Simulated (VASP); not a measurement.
# Sn5Ge (P3m1) in VASP: a series of runs

Sn5Ge is run at these levels: PBE; tasks: single point.

Program: VASP 6.6.1. These are calculated values, not measurements. Logs are shortened: lines on timing, memory, paths and dates and some standing lists are left out, and cuts for length are marked.

**1. The cell of the first run**

It takes space group P3m1 (No. 156, trigonal). Conventional cell: a = 4.552 Å, b = 4.552 Å, c = 11.108 Å, α = 90.00°, β = 90.00°, γ = 120.00°. Ge (site symmetry 3m) has 4 Sn at 2.66 to 2.74 Å within 3.5 Å. Sn (site symmetry 3m) has 4 Sn at 2.81 to 2.84 Å within 3.7 Å. Sn (site symmetry 3m) has 4 Sn at 2.81 to 2.83 Å within 3.7 Å. Within 3.6 Å of Sn (site symmetry 3m) lie 3 Ge at 2.74 Å and 1 Sn at 2.84 Å. Sn (site symmetry 3m) has 4 Sn at 2.81 to 2.83 Å within 3.7 Å. Sn (site symmetry 3m) has 1 Ge at 2.66 Å and 3 Sn at 2.81 Å within 3.5 Å.

**2. Single point, PBE**

Contents of INCAR:

```
SYSTEM = Sn5Ge
ALGO = Normal ; EDIFF = 1E-6
ENCUT = 520 ; GGA = PE
ISIF = 2 ; ISMEAR = -1
LASPH = .True. ; LCHARG = .False.
LREAL = .False. ; LWAVE = .False.
NBANDS = 51 ; NELM = 100
PREC = Accurate ; SIGMA = 0.02
```

Contents of KPOINTS:

```
k-points
0
Gamma
  6 6 2
  0 0 0
```

Contents of POSCAR:

```
Sn5Ge
1.0
    4.5519137646      0.0000000000      0.0000000000
   -2.2759568823      3.9420729559      0.0000000000
    0.0000000000      0.0000000000     11.1084316649
Ge Sn
1 5
Direct
    0.0000000000      0.0000000000     -0.0008948992
    0.6666666667      0.3333333333      0.6727183720
    0.3333333333      0.6666666667      0.3280768602
    0.6666666667      0.3333333333      0.9288297058
    0.3333333333      0.6666666667      0.5828803769
    0.0000000000      0.0000000000      0.2383895844
```

Potentials or basis: VASP PAW PBE potentials, release 64 (Ge_d, Sn_d).

The run is started by

```console
cat potpaw_PBE.64/Ge_d/POTCAR potpaw_PBE.64/Sn_d/POTCAR > POTCAR
mpirun -np 1 vasp_std > vasp.out
```

OUTCAR:

```text
SYSTEM = Sn5Ge
   EDIFF = 1E-6
   ENCUT = 520
   GGA = PE
   ISIF = 2
   ISMEAR = -1
   LASPH = .True.
   LREAL = .False.
   NELM = 100
   PREC = Accurate

 ion  position               nearest neighbor table
   1  0.000  0.000  0.999-   6 2.66   4 2.74   4 2.74   4 2.74
   2  0.667  0.333  0.673-   5 2.81   5 2.81   5 2.81   4 2.84
   3  0.333  0.667  0.328-   6 2.81   6 2.81   6 2.81   5 2.83
   4  0.667  0.333  0.929-   1 2.74   1 2.74   1 2.74   2 2.84
   5  0.333  0.667  0.583-   2 2.81   2 2.81   2 2.81   3 2.83
   6  0.000  0.000  0.238-   1 2.66   3 2.81   3 2.81   3 2.81

  LATTYP: Found a hexagonal cell.
 ALAT       =     4.5519137646
 C/A-ratio  =     2.4403871074

  Lattice vectors:

 A1 = (   4.5519137646,   0.0000000000,   0.0000000000)
 A2 = (  -2.2759568823,   3.9420729559,   0.0000000000)
 A3 = (   0.0000000000,   0.0000000000,  11.1084316649)

Analysis of symmetry for initial positions (statically):
=====================================================================
 Subroutine PRICEL returns:
 Original cell was already a primitive cell.

 Routine SETGRP: Setting up the symmetry group for a
 hexagonal supercell.

 Subroutine GETGRP returns: Found  6 space group operations
 (whereof  6 operations were pure point group operations)
 out of a pool of 24 trial point group operations.

The static configuration has the point symmetry C_3v.

Analysis of symmetry for dynamics (positions and initial velocities):
=====================================================================
 Subroutine PRICEL returns:
 Original cell was already a primitive cell.

 Routine SETGRP: Setting up the symmetry group for a
 hexagonal supercell.

 Subroutine GETGRP returns: Found  6 space group operations
 (whereof  6 operations were pure point group operations)
 out of a pool of 24 trial point group operations.

The dynamic configuration has the point symmetry C_3v.

 Subroutine INISYM returns: Found  6 space group operations
 (whereof  6 operations are pure point group operations),
 and found     1 'primitive' translations

----------------------------------------------------------------------------------------

                                     Primitive cell

  volume of cell :     199.3294

  direct lattice vectors                    reciprocal lattice vectors
[... 83 lines left out ...]
   NELM   =    100;   NELMIN=  2; NELMDL= -5     # of ELM steps
   EDIFF  = 0.1E-05   stopping-criterion for ELM
   LREAL  =      F    real-space projection
   EDIFFG = 0.1E-04   stopping-criterion for IOM
   NSW    =      0    number of steps for IOM
   IBRION =     -1    ionic relax: 0-MD 1-quasi-New 2-CG
   NFREE  =      0    steps in history (QN), initial steepest desc. (CG)
   ISIF   =      2    stress and relaxation
   ISYM   =      2    0-nonsym 1-usesym 2-fastsym
   POTIM  = 0.5000    time-step for ionic-motion
   TEBEG  =    0.0;   TEEND  =   0.0 temperature during run
   PSTRESS=    0.0 pullay stress
   NELECT =      84.0000    total number of electrons
   NUPDOWN=      -1.0000    fix difference up-down
   EMIN   =  10.00;   EMAX   =-10.00  energy-range for DOS
   EFERMI =   0.00;   METHOD = LEGACY
   ISMEAR =    -1;   SIGMA  =   0.02  broadening in eV -4-tet -1-fermi 0-gaus
   EFERMI_NEDOS =   21; number of points for ismear=-14 and -15
   IALGO  =     38    algorithm
   IMIX   =      4    mixing-type and parameters
     AMIX     =   0.40;   BMIX     =  1.00
     AMIX_MAG =   1.60;   BMIX_MAG =  1.00
  volume/ion in A,a.u.               =      33.22       224.19
  Fermi-wavevector in a.u.,A,eV,Ry     =   1.227375  2.319403 20.496505  1.506451
  Thomas-Fermi vector in A             =   2.362341
   LORBIT       =      0    0 simple, 1 ext, 2 COOP (PROOUT), +10 PAW based schemes
   GGA     = PE    functional components
   LHFCALC =     F    Hartree Fock is set to
   AEXX    =    0.0000 exact exchange contribution
   IVDW    =     0    specifies the selected vdW correction
   LEPSILON=     F    determine dielectric tensor
   LRPA    =     F    only Hartree local field effects (RPA)
 non-spin polarized calculation
  energy-cutoff  :      520.00
  volume of cell :      199.33
 maximum number of plane-waves:      5423
 NGX is ok and might be reduce to    36
   NGX = 17   NGY = 17   NGZ = 41

 number of electron      83.9999985 magnetization

 Free energy of the ion-electron system (eV)
  ---------------------------------------------------
  ext. energy  EPLUGINS =         0.00000000
  ---------------------------------------------------
  free energy    TOTEN  =       -23.50227391 eV

  energy without entropy =      -23.50100694  energy(sigma->0) =      -23.50164042

 E-fermi :   5.1424     XC(G=0):  -8.8778

 val. band max:        5.0762130314   @ k =   0.0000   0.0000   0.5000
 cond. band min:       5.1542446960   @ k =   0.5000   0.0000   0.5000
 fundamental gap:      0.0780316645
 Fermi energy:         5.1424117452

 k-point     1 :       0.0000    0.0000    0.0000
  band No.  band energies     occupation
      1     -19.4100      2.00000
      2     -19.4095      2.00000
      3     -19.4095      2.00000
      4     -19.3941      2.00000
      5     -19.3941      2.00000
      6     -16.4360      2.00000
[... 745 lines left out ...]
     50       9.9316      0.00000
     51      10.4330      0.00000

------------------------ aborting loop because EDIFF is reached ----------------------------------------

  FORCE on cell =-STRESS in cart. coord.  units (eV):
  Direction    XX          YY          ZZ          XY          YZ          ZX
  --------------------------------------------------------------------------------------
  -------------------------------------------------------------------------------------
  Total        2.0319787      2.0319787      2.1052942      0.0000000     -0.0000000      0.0000000
  in kB       16.3327118     16.3327118     16.9220101      0.0000000     -0.0000000      0.0000000
  external PRESSURE =      16.5291446 kB  Pullay stress =       0.0000000 kB

 VOLUME and BASIS-vectors are now :
 -----------------------------------------------------------------------------
  energy-cutoff  :      520.00
  volume of cell :      199.33
      direct lattice vectors                 reciprocal lattice vectors
     4.551913765  0.000000000  0.000000000     0.219687817  0.126836821  0.000000000
    -2.275956882  3.942072956  0.000000000     0.000000000  0.253673641  0.000000000
     0.000000000  0.000000000 11.108431665     0.000000000  0.000000000  0.090021709

 POSITION                                       TOTAL-FORCE (eV/Angst)
 -----------------------------------------------------------------------------------
      0.00000      0.00000     11.09849        -0.000000      0.000000     -0.076001
      2.27596      1.31402      7.47285         0.000000     -0.000000     -0.000760
     -0.00000      2.62805      3.64442         0.000000     -0.000000      0.003757
      2.27596      1.31402     10.31784        -0.000000     -0.000000      0.044241
     -0.00000      2.62805      6.47489         0.000000     -0.000000      0.000859
      0.00000      0.00000      2.64813         0.000000     -0.000000      0.027904
 -----------------------------------------------------------------------------------
    total drift:                               -0.000001      0.000000      0.000028

  FREE ENERGIE OF THE ION-ELECTRON SYSTEM (eV)
  ---------------------------------------------------
  free  energy   TOTEN  =       -23.5022739056 eV

  energy  without entropy=      -23.5010069369  energy(sigma->0) =      -23.50164042
```

OSZICAR:

```text
N       E                     dE             d eps       ncg     rms          rms(c)
DAV:   1     0.909338686738E+03    0.90934E+03   -0.42030E+04  1593   0.276E+03
DAV:   2     0.144676023034E+03   -0.76466E+03   -0.74733E+03  1428   0.751E+02
DAV:   3    -0.122644052460E+02   -0.15694E+03   -0.15442E+03  1564   0.245E+02
DAV:   4    -0.233893619501E+02   -0.11125E+02   -0.11042E+02  1639   0.727E+01
DAV:   5    -0.237010406283E+02   -0.31168E+00   -0.31144E+00  1735   0.128E+01    0.535E+00
DAV:   6    -0.235511836204E+02    0.14986E+00   -0.20567E-01  2037   0.599E+00    0.315E+00
DAV:   7    -0.234950118683E+02    0.56172E-01   -0.24005E-01  1634   0.435E+00    0.360E-01
DAV:   8    -0.234993382865E+02   -0.43264E-02   -0.41178E-02  1672   0.268E+00    0.203E-01
DAV:   9    -0.235014487389E+02   -0.21105E-02   -0.74370E-03  1709   0.770E-01    0.897E-02
DAV:  10    -0.235020671913E+02   -0.61845E-03   -0.96303E-04  1737   0.313E-01    0.364E-02
DAV:  11    -0.235022514203E+02   -0.18423E-03   -0.28584E-04  1722   0.180E-01    0.104E-02
DAV:  12    -0.235022672858E+02   -0.15866E-04   -0.33162E-05  1940   0.478E-02    0.607E-03
DAV:  13    -0.235022726123E+02   -0.53265E-05   -0.10417E-05  1263   0.233E-02    0.185E-03
DAV:  14    -0.235022737595E+02   -0.11471E-05   -0.30574E-06  1460   0.175E-02    0.891E-04
DAV:  15    -0.235022739056E+02   -0.14608E-06   -0.23866E-07   890   0.516E-03
   1 F= -.23502274E+02 E0= -.23501640E+02  d E =-.126697E-02
```

stdout:

```text
POSCAR found type information on POSCAR GeSn
 POSCAR found :  2 types and       6 ions
 scaLAPACK will be used
 LDA part: xc-table for (Slater+PW92), standard interpolation
 POSCAR, INCAR and KPOINTS ok, starting setup
 FFT: planning ... GRIDC
 FFT: planning ... GRID_SOFT
 FFT: planning ... GRID
 WAVECAR not read
 entering main loop
```

Wall time 4.8 min (1 thread of Intel Xeon 8259CL, shared host); peak memory 0.37 GiB.

What came out:

```yaml
Free_energy: -23.5023 eV
Pressure: 1.7 GPa
Largest_force: 0.076 eV/Å
Band_gap_on_the_k_mesh: zero (bands 42 and 43 overlap by 0.25 eV)
```

Forces on the atoms (eV/Å):
```
Ge   0.000  0.000 -0.076
Sn   0.000  0.000 -0.001
Sn   0.000  0.000  0.004
Sn   0.000  0.000  0.044
Sn   0.000  0.000  0.001
Sn   0.000  0.000  0.028
```

Caveat: semilocal functionals underestimate gaps, and a narrow one can read as zero; spin-orbit coupling is left out, which moves the levels of the heavy elements.

**3. Single point, PBE**

This run uses another cell than the first one, of 34.63 Å³/atom.

Contents of INCAR:

```
SYSTEM = Sn5Ge
  ALGO = Normal
  EDIFF = 1E-6
  ENCUT = 520
  GGA = PE
  ISIF = 2
  ISMEAR = -1
  LASPH = .True.
  LCHARG = .False.
  LREAL = .False.
  LWAVE = .False.
  NBANDS = 51
  NELM = 60
  PREC = Accurate
  SIGMA = 0.02
```

KPOINTS is that of step 2.

Contents of POSCAR:

```
Sn5Ge
1.0
    4.6111391182      0.0000000000      0.0000000000
   -2.3055695591      3.9933636168      0.0000000000
    0.0000000000      0.0000000000     11.2825644354
Ge Sn
1 5
Direct
    0.0000000000      0.0000000000     -0.0010653793
    0.6666666667      0.3333333333      0.6727910324
    0.3333333333      0.6666666667      0.3284359955
    0.6666666667      0.3333333333      0.9288558658
    0.3333333333      0.6666666667      0.5828346987
    0.0000000000      0.0000000000      0.2381477869
```

Potentials or basis: VASP PAW PBE potentials, release 64 (Ge_d, Sn_d).

The run is started by

```console
cat potpaw_PBE.64/Ge_d/POTCAR potpaw_PBE.64/Sn_d/POTCAR > POTCAR
mpirun -np 1 vasp_std > vasp.out
```

OUTCAR:

```text
SYSTEM = Sn5Ge
   EDIFF = 1E-6
   ENCUT = 520
   GGA = PE
   ISIF = 2
   ISMEAR = -1
   LASPH = .True.
   LREAL = .False.
   NELM = 60
   PREC = Accurate

 ion  position               nearest neighbor table
   1  0.000  0.000  0.999-   6 2.70   4 2.78   4 2.78   4 2.78
   2  0.667  0.333  0.673-   5 2.85   5 2.85   5 2.85   4 2.89
   3  0.333  0.667  0.328-   6 2.85   6 2.85   6 2.85   5 2.87
   4  0.667  0.333  0.929-   1 2.78   1 2.78   1 2.78   2 2.89
   5  0.333  0.667  0.583-   2 2.85   2 2.85   2 2.85   3 2.87
   6  0.000  0.000  0.238-   1 2.70   3 2.85   3 2.85   3 2.85

  LATTYP: Found a hexagonal cell.
 ALAT       =     4.6111391182
 C/A-ratio  =     2.4468063414

  Lattice vectors:

 A1 = (   4.6111391182,   0.0000000000,   0.0000000000)
 A2 = (  -2.3055695591,   3.9933636168,   0.0000000000)
 A3 = (   0.0000000000,   0.0000000000,  11.2825644354)

Analysis of symmetry for initial positions (statically):
=====================================================================
 Subroutine PRICEL returns:
 Original cell was already a primitive cell.
[... 170 lines left out ...]
 cond. band min:       4.6892418944   @ k =   0.0000   0.0000   0.5000
 fundamental gap:      0.0233328729
 Fermi energy:         4.6826052453

 k-point     1 :       0.0000    0.0000    0.0000
  band No.  band energies     occupation
      1     -19.7749      2.00000
      2     -19.7741      2.00000
      3     -19.7741      2.00000
      4     -19.7612      2.00000
      5     -19.7612      2.00000
      6     -16.7793      2.00000
[... 745 lines left out ...]
     50       9.4151      0.00000
     51       9.9562      0.00000

------------------------ aborting loop because EDIFF is reached ----------------------------------------

  FORCE on cell =-STRESS in cart. coord.  units (eV):
  Direction    XX          YY          ZZ          XY          YZ          ZX
  --------------------------------------------------------------------------------------
  -------------------------------------------------------------------------------------
  Total       -0.0651864     -0.0651864     -0.0819570     -0.0000000     -0.0000000      0.0000000
  in kB       -0.5027048     -0.5027048     -0.6320362     -0.0000000     -0.0000000      0.0000000
  external PRESSURE =      -0.5458152 kB  Pullay stress =       0.0000000 kB

 VOLUME and BASIS-vectors are now :
 -----------------------------------------------------------------------------
  energy-cutoff  :      520.00
  volume of cell :      207.76
      direct lattice vectors                 reciprocal lattice vectors
     4.611139118  0.000000000  0.000000000     0.216866153  0.125207732  0.000000000
    -2.305569559  3.993363617  0.000000000     0.000000000  0.250415463  0.000000000
     0.000000000  0.000000000 11.282564435     0.000000000  0.000000000  0.088632332

 POSITION                                       TOTAL-FORCE (eV/Angst)
 -----------------------------------------------------------------------------------
      0.00000      0.00000     11.27054         0.000000     -0.000000      0.004387
      2.30557      1.33112      7.59081        -0.000000     -0.000000     -0.000004
     -0.00000      2.66224      3.70560         0.000000     -0.000000     -0.000666
      2.30557      1.33112     10.47988        -0.000000     -0.000000     -0.004860
     -0.00000      2.66224      6.57587        -0.000000     -0.000000      0.000636
      0.00000      0.00000      2.68692        -0.000000      0.000000      0.000507
 -----------------------------------------------------------------------------------
    total drift:                               -0.000000      0.000000     -0.001008

  FREE ENERGIE OF THE ION-ELECTRON SYSTEM (eV)
  ---------------------------------------------------
  free  energy   TOTEN  =       -23.5445066908 eV

  energy  without entropy=      -23.5424928570  energy(sigma->0) =      -23.54349977
```

Wall time 5 min (1 thread of Intel Xeon 8259CL, shared host); peak memory 0.38 GiB.

What came out:

```
Free energy            : -23.5445 eV
Pressure               : -0.1 GPa
Largest force          : 0.005 eV/Å
Band gap on the k mesh : zero (bands 42 and 43 overlap by 0.23 eV)
```

Forces in eV/Å, atoms in the order of the input:
```
Ge   0.000  0.000  0.004
Sn   0.000  0.000  0.000
Sn   0.000  0.000 -0.001
Sn   0.000  0.000 -0.005
Sn   0.000  0.000  0.001
Sn   0.000  0.000  0.001
```

Levels at points of the mesh, in eV from the Fermi level:
| k point | band 38 | band 39 | band 40 | band 41 | band 42 | band 43 | band 44 | band 45 | band 46 | band 47 |
| --- | --- | --- | --- | --- | --- | --- | --- | --- | --- | --- |
| (0.00, 0.00, 0.00) | -0.94 | -0.50 | -0.50 | 0.05 | 0.21 | 0.30 | 0.30 | 0.59 | 2.37 | 2.37 |
| (0.50, 0.00, 0.00) | -2.21 | -2.20 | -2.10 | -1.36 | -1.17 | 0.85 | 1.07 | 1.36 | 1.54 | 3.19 |
| (0.00, 0.00, 0.50) | -1.00 | -0.37 | -0.23 | -0.23 | 0.01 | 0.01 | 0.60 | 0.93 | 2.82 | 2.82 |
| (0.50, 0.00, 0.50) | -2.57 | -2.08 | -1.75 | -0.88 | -0.84 | -0.02 | 1.04 | 1.43 | 2.38 | 2.48 |

Caveat: semilocal functionals underestimate gaps, and a narrow one can read as zero; spin-orbit coupling is left out, which moves the levels of the heavy elements.

The gap in the log of VASP goes by the Fermi energy; the results here count the filled bands.